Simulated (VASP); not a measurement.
# Ir (Fm-3m) in VASP: single point with PBEsol

Aim: the single point of Ir with PBEsol.

Program: VASP 6.6.1. These are calculated values, not measurements. Logs are shortened: lines on timing, memory, paths and dates and some standing lists are left out, and cuts for length are marked.

## 1. The cell of the first run

It takes space group Fm-3m (No. 225, cubic). Conventional cell: a = 3.831 Å, b = 3.831 Å, c = 3.831 Å, α = 90.00°, β = 90.00°, γ = 90.00°. Within 3.6 Å of Ir (site symmetry m-3m) lie 12 Ir at 2.71 Å.

## 2. Single point, PBEsol

INCAR reads:

```
SYSTEM = Ir
PREC = Accurate
ENCUT = 560
EDIFF = 1E-6
ISMEAR = 0
SIGMA = 0.1
LREAL = .FALSE.
LASPH = .TRUE.
NELM = 120
ALGO = Normal
ISIF = 2
LWAVE = .FALSE.
LCHARG = .FALSE.
GGA = PS
NBANDS = 14
GGA_COMPAT = .FALSE.
```

KPOINTS reads:

```
Automatic mesh
0
G
  12 12 12
  0 0 0
```

POSCAR reads:

```
Ir
1.0
    0.0000000000      1.9156000000      1.9156000000
    1.9156000000      0.0000000000      1.9156000000
    1.9156000000      1.9156000000      0.0000000000
Ir
1
Direct
    0.0000000000      0.0000000000      0.0000000000
```

Potentials or basis: VASP PAW PBE potentials, release 64 (Ir_sv_GW).

Launch:

```bash
cat potpaw_PBE.64/Ir_sv_GW/POTCAR > POTCAR
mpirun -np 1 vasp_std > vasp.out
```

OUTCAR:

```text
SYSTEM = Ir
   PREC = Accurate
   ENCUT = 560
   EDIFF = 1E-6
   ISMEAR = 0
   LREAL = .FALSE.
   LASPH = .TRUE.
   NELM = 120
   ISIF = 2
   GGA = PS

 ion  position               nearest neighbor table
   1  0.000  0.000  0.000-

  LATTYP: Found a face centered cubic cell.
 ALAT       =     3.8312000000

  Lattice vectors:

 A1 = (   0.0000000000,   1.9156000000,   1.9156000000)
 A2 = (   1.9156000000,   0.0000000000,   1.9156000000)
 A3 = (   1.9156000000,   1.9156000000,   0.0000000000)

Analysis of symmetry for initial positions (statically):
=====================================================================
 Subroutine PRICEL returns:
 Original cell was already a primitive cell.

 Routine SETGRP: Setting up the symmetry group for a
 face centered cubic supercell.

 Subroutine GETGRP returns: Found 48 space group operations
 (whereof 48 operations were pure point group operations)
 out of a pool of 48 trial point group operations.

The static configuration has the point symmetry O_h .

Analysis of symmetry for dynamics (positions and initial velocities):
=====================================================================
 Subroutine PRICEL returns:
 Original cell was already a primitive cell.

 Routine SETGRP: Setting up the symmetry group for a
 face centered cubic supercell.

 Subroutine GETGRP returns: Found 48 space group operations
 (whereof 48 operations were pure point group operations)
 out of a pool of 48 trial point group operations.

The dynamic configuration has the point symmetry O_h .

 Subroutine INISYM returns: Found 48 space group operations
 (whereof 48 operations are pure point group operations),
 and found     1 'primitive' translations

----------------------------------------------------------------------------------------

                                     Primitive cell

  volume of cell :      14.0587

  direct lattice vectors                    reciprocal lattice vectors
     0.000000000  1.915600000  1.915600000    -0.261014826  0.261014826  0.261014826
     1.915600000  0.000000000  1.915600000     0.261014826 -0.261014826  0.261014826
     1.915600000  1.915600000  0.000000000     0.261014826  0.261014826 -0.261014826

  length of vectors
     2.709067500  2.709067500  2.709067500     0.452090940  0.452090940  0.452090940

  position of ions in fractional coordinates (direct lattice)
     0.000000000  0.000000000  0.000000000

  ion indices of the primitive-cell ions
   primitive index   ion index
                 1           1

----------------------------------------------------------------------------------------

 KPOINTS: Automatic mesh

Automatic generation of k-mesh.
 Grid dimensions read from file:
 generate k-points for:   12   12   12

 Generating k-lattice:

  Cartesian coordinates                     Fractional coordinates (reciprocal lattice)
    -0.021751235  0.021751235  0.021751235     0.083333333  0.000000000  0.000000000
     0.021751235 -0.021751235  0.021751235     0.000000000  0.083333333  0.000000000
     0.021751235  0.021751235 -0.021751235     0.000000000  0.000000000  0.083333333

  Length of vectors
     0.037674245  0.037674245  0.037674245

  Shift w.r.t. Gamma in fractional coordinates (k-lattice)
     0.000000000  0.000000000  0.000000000

 Subroutine IBZKPT returns following result:
 ===========================================

 Found     72 irreducible k-points:

 Following reciprocal coordinates:
            Coordinates               Weight
  0.000000  0.000000  0.000000      1.000000
  0.083333  0.000000  0.000000      8.000000
  0.166667  0.000000  0.000000      8.000000
  0.250000  0.000000  0.000000      8.000000
  0.333333  0.000000  0.000000      8.000000
  0.416667  0.000000  0.000000      8.000000
[... 16 lines left out ...]
  0.500000  0.166667  0.000000     24.000000
 -0.416667  0.166667  0.000000     24.000000
 [... further k-points ...]
   k-points           NKPTS =     72   k-points in BZ     NKDIM =     72   number of bands    NBANDS=     14
   number of dos      NEDOS =    301   number of ions     NIONS =      1
   total plane-waves  NPLWV =  13824
   dimension x,y,z NGX =    24 NGY =   24 NGZ =   24
   dimension x,y,z NGXF=    48 NGYF=   48 NGZF=   48
   ions per type =               1
   NGX,Y,Z   is equivalent  to a cutoff of  14.73, 14.73, 14.73 a.u.
   NGXF,Y,Z  is equivalent  to a cutoff of  29.46, 29.46, 29.46 a.u.
 SYSTEM =  Ir
   PREC   = accura    normal or accurate (medium, high low for compatibility)
   ISTART =      0    job   : 0-new  1-cont  2-samecut
   ICHARG =      2    charge: 1-file 2-atom 10-const
   ISPIN  =      1    spin polarized calculation?
   LNONCOLLINEAR =      F non collinear calculations
   LSORBIT =      F    spin-orbit coupling
   LASPH  =      T    aspherical Exc in radial PAW
   ENCUT  =  560.0 eV  41.16 Ry    6.42 a.u.   5.23  5.23  5.23*2*pi/ulx,y,z
   NELM   =    120;   NELMIN=  2; NELMDL= -5     # of ELM steps
   EDIFF  = 0.1E-05   stopping-criterion for ELM
   LREAL  =      F    real-space projection
   EDIFFG = 0.1E-04   stopping-criterion for IOM
   NSW    =      0    number of steps for IOM
   IBRION =     -1    ionic relax: 0-MD 1-quasi-New 2-CG
   NFREE  =      0    steps in history (QN), initial steepest desc. (CG)
   ISIF   =      2    stress and relaxation
   ISYM   =      2    0-nonsym 1-usesym 2-fastsym
   POTIM  = 0.5000    time-step for ionic-motion
   TEBEG  =    0.0;   TEEND  =   0.0 temperature during run
   PSTRESS=    0.0 pullay stress
   NELECT =      17.0000    total number of electrons
   NUPDOWN=      -1.0000    fix difference up-down
   EMIN   =  10.00;   EMAX   =-10.00  energy-range for DOS
   EFERMI =   0.00;   METHOD = LEGACY
   ISMEAR =     0;   SIGMA  =   0.10  broadening in eV -4-tet -1-fermi 0-gaus
   EFERMI_NEDOS =   21; number of points for ismear=-14 and -15
   IALGO  =     38    algorithm
   IMIX   =      4    mixing-type and parameters
     AMIX     =   0.40;   BMIX     =  1.00
     AMIX_MAG =   1.60;   BMIX_MAG =  1.00
  volume/ion in A,a.u.               =      14.06        94.87
  Fermi-wavevector in a.u.,A,eV,Ry     =   1.744120  3.295909 41.388295  3.041954
  Thomas-Fermi vector in A             =   2.816061
   LORBIT       =      0    0 simple, 1 ext, 2 COOP (PROOUT), +10 PAW based schemes
   GGA     = PS    functional components
   LHFCALC =     F    Hartree Fock is set to
   AEXX    =    0.0000 exact exchange contribution
   IVDW    =     0    specifies the selected vdW correction
   LEPSILON=     F    determine dielectric tensor
   LRPA    =     F    only Hartree local field effects (RPA)
 non-spin polarized calculation
 Gauss-broadening in eV      SIGMA  =   0.10
  energy-cutoff  :      560.00
  volume of cell :       14.06
 maximum number of plane-waves:       444
 NGX is ok and might be reduce to    24

 number of electron      17.0000000 magnetization

 Free energy of the ion-electron system (eV)
  ---------------------------------------------------
  ext. energy  EPLUGINS =         0.00000000
  ---------------------------------------------------
  free energy    TOTEN  =       -10.41943312 eV

  energy without entropy =      -10.41675686  energy(sigma->0) =      -10.41809499

 E-fermi :  12.9022     XC(G=0): -14.7470

 val. band max:       12.8930911845   @ k =  -0.2500   0.0833   0.0000
 cond. band min:      12.9868865523   @ k =   0.4167   0.4167   0.0000
 fundamental gap:      0.0937953678
 Fermi energy:        12.9021834644

 k-point     1 :       0.0000    0.0000    0.0000
  band No.  band energies     occupation
      1     -80.1929      2.00000
      2     -36.5682      2.00000
      3     -36.5682      2.00000
      4     -36.5682      2.00000
      5       1.6173      2.00000
      6       8.9228      2.00000
      7       8.9228      2.00000
      8       8.9228      2.00000
      9      11.6587      2.00000
     10      11.6587      2.00000
     11      26.4298      0.00000
     12      31.9645      0.00000
     13      31.9645      0.00000
     14      31.9645      0.00000

 k-point     2 :       0.0833    0.0000    0.0000
  band No.  band energies     occupation
      1     -80.1887      2.00000
      2     -36.6249      2.00000
      3     -36.5759      2.00000
      4     -36.5759      2.00000
      5       1.9277      2.00000
      6       8.7594      2.00000
      7       9.0533      2.00000
      8       9.0533      2.00000
      9      11.5749      2.00000
     10      11.5749      2.00000
     11      26.9658      0.00000
     12      30.6871      0.00000
     13      32.4880      0.00000
     14      32.4880      0.00000

 k-point     3 :       0.1667    0.0000    0.0000
  band No.  band energies     occupation
      1     -80.1763      2.00000
      2     -36.7757      2.00000
      3     -36.5969      2.00000
      4     -36.5969      2.00000
      5       2.7776      2.00000
      6       8.4315      2.00000
      7       9.3190      2.00000
      8       9.3190      2.00000
      9      11.4923      2.00000
     10      11.4923      2.00000
     11      28.0758      0.00000
     12      28.7395      0.00000
     13      33.9669      0.00000
     14      33.9669      0.00000

 k-point     4 :       0.2500    0.0000    0.0000
  band No.  band energies     occupation
      1     -80.1596      2.00000
      2     -36.9793      2.00000
      3     -36.6254      2.00000
      4     -36.6254      2.00000
      5       3.8465      2.00000
      6       8.3973      2.00000
      7       9.3699      2.00000
      8       9.3699      2.00000
      9      11.8295      2.00000
     10      11.8295      2.00000
     11      26.3012      0.00000
     12      29.1665      0.00000
     13      36.0927      0.00000
     14      36.0927      0.00000

 k-point     5 :       0.3333    0.0000    0.0000
  band No.  band energies     occupation
      1     -80.1428      2.00000
      2     -37.1785      2.00000
      3     -36.6538      2.00000
      4     -36.6538      2.00000
      5       4.5234      2.00000
      6       9.1453      2.00000
      7       9.1453      2.00000
      8       9.2946      2.00000
      9      12.6279      1.99989
     10      12.6279      1.99989
     11      24.0235      0.00000
[... 276 lines left out ...]
 k-point    22 :       0.4167    0.1667    0.0000
  band No.  band energies     occupation
      1     -80.1295      2.00000
      2     -37.2086      2.00000
      3     -36.7593      2.00000
      4     -36.7284      2.00000
      5       5.4591      2.00000
      6       7.9835      2.00000
      7       8.6838      2.00000
      8      10.0057      2.00000
      9      13.6941      0.00000
     10      14.0133      0.00000
     11      23.2886      0.00000
     12      28.6038      0.00000
     13      30.8891      0.00000
     14      33.0882      0.00000

 k-point    23 :       0.5000    0.1667    0.0000
  band No.  band energies     occupation
      1     -80.1209      2.00000
      2     -37.2936      2.00000
      3     -36.8028      2.00000
      4     -36.7292      2.00000
      5       5.5416      2.00000
      6       8.0184      2.00000
      7       9.4803      2.00000
      8       9.7647      2.00000
      9      13.8587      0.00000
     10      16.0524      0.00000
     11      20.4096      0.00000
     12      27.8762      0.00000
     13      30.8050      0.00000
     14      31.4431      0.00000

 k-point    24 :      -0.4167    0.1667    0.0000
  band No.  band energies     occupation
      1     -80.1196      2.00000
      2     -37.3004      2.00000
      3     -36.8294      2.00000
      4     -36.7123      2.00000
      5       5.6130      2.00000
      6       8.0432      2.00000
      7       9.6513      2.00000
      8       9.8248      2.00000
      9      13.3183      0.00000
     10      16.6456      0.00000
     11      20.1131      0.00000
     12      27.7528      0.00000
     13      30.0555      0.00000
     14      32.0190      0.00000

 [... further k-points ...]
[... 5 lines left out ...]
  --------------------------------------------------------------------------------------
  -------------------------------------------------------------------------------------
  Total       -0.2287529     -0.2287529     -0.2287529      0.0000000      0.0000000      0.0000000
  in kB      -26.0694967    -26.0694967    -26.0694967      0.0000000      0.0000000      0.0000000
  external PRESSURE =     -26.0694967 kB  Pullay stress =       0.0000000 kB

 VOLUME and BASIS-vectors are now :
 -----------------------------------------------------------------------------
  energy-cutoff  :      560.00
  volume of cell :       14.06
      direct lattice vectors                 reciprocal lattice vectors
     0.000000000  1.915600000  1.915600000    -0.261014826  0.261014826  0.261014826
     1.915600000  0.000000000  1.915600000     0.261014826 -0.261014826  0.261014826
     1.915600000  1.915600000  0.000000000     0.261014826  0.261014826 -0.261014826

 POSITION                                       TOTAL-FORCE (eV/Angst)
 -----------------------------------------------------------------------------------
      0.00000      0.00000      0.00000         0.000000      0.000000      0.000000
 -----------------------------------------------------------------------------------
    total drift:                                0.000000      0.000000     -0.000000

  FREE ENERGIE OF THE ION-ELECTRON SYSTEM (eV)
  ---------------------------------------------------
  free  energy   TOTEN  =       -10.4194331240 eV

  energy  without entropy=      -10.4167568639  energy(sigma->0) =      -10.41809499
```

Run time: 14 s. Hardware: 1 thread of Intel Xeon Platinum 8559C (Emerald Rapids), shared host; peak memory 0.15 GiB.

What came out:

| Item | Value |
| --- | --- |
| Free energy | -10.4194 eV |
| Pressure | -2.6 GPa |
| Band gap on the k mesh | zero (an odd number of electrons rules out a gap without spin polarisation) |

Levels at points of the mesh, in eV from the Fermi level:
```
           k point  band 6  band 7  band 8  band 9  band 10  band 11
(0.00, 0.00, 0.00)   -3.98   -3.98   -3.98   -1.24    -1.24    13.53
(0.50, 0.00, 0.00)   -4.08   -4.08   -0.87    0.88     0.88     7.26
(0.50, 0.50, 0.00)   -7.47    0.85    1.46    1.46     1.60    10.53
```

Caveat: the PAW data sets were made with another functional, which shifts forces and pressure a little; spin-orbit coupling is left out, which moves the levels of the heavy elements.

The gap in the log of VASP goes by the Fermi energy; the results here count the filled bands.